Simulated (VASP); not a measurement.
Input of a VASP 6.6.1 run:

File INCAR:

```
SYSTEM = LiCrF3
PREC = Accurate
ENCUT = 750
EDIFF = 1E-6
ISMEAR = 0
SIGMA = 0.1
LREAL = .FALSE.
LASPH = .TRUE.
NELM = 200
ALGO = Normal
ISIF = 2
LWAVE = .FALSE.
LCHARG = .FALSE.
ISPIN = 2
MAGMOM = 0 3 0 0 0
LORBIT = 11
LMAXMIX = 4
GGA = PE
NBANDS = 30
GGA_COMPAT = .FALSE.
```

Contents of KPOINTS:

```
Automatic mesh
0
G
  6 6 6
  0 0 0
```

The input POSCAR:

```
LiCrF3
1.0
    3.6689402800      0.0000000000      0.0000000000
    0.0000000000      3.6689402800      0.0000000000
    0.0000000000      0.0000000000      3.6689402800
Li Cr F
1 1 3
Direct
    0.5000000000      0.5000000000      0.5000000000
    0.0000000000      0.0000000000      0.0000000000
    0.5000000000      0.0000000000      0.0000000000
    0.0000000000      0.5000000000      0.0000000000
    0.0000000000      0.0000000000      0.5000000000
```

Potentials or basis: VASP PAW PBE potentials, release 64 (Li_sv, Cr_pv, F).

Run with:

```console
$ cat potpaw_PBE.64/Li_sv/POTCAR potpaw_PBE.64/Cr_pv/POTCAR potpaw_PBE.64/F/POTCAR > POTCAR
$ mpirun -np 1 vasp_std > vasp.out
```

(1) Predict the site moments.

(2) Predict the net moment.

## Answers

(1) Li +0.00; Cr +3.41; F +0.05 μB.

(2) 3.73 μB per cell.

Caveat: a cell with one magnetic atom can't hold antiferromagnetic order, which such compounds often take.

The PBE single point behind this (5 atoms in its input) took 3.5 min (wall time) on one MPI rank of Intel Xeon 8481C. The host was shared with other jobs, which can slow a run.
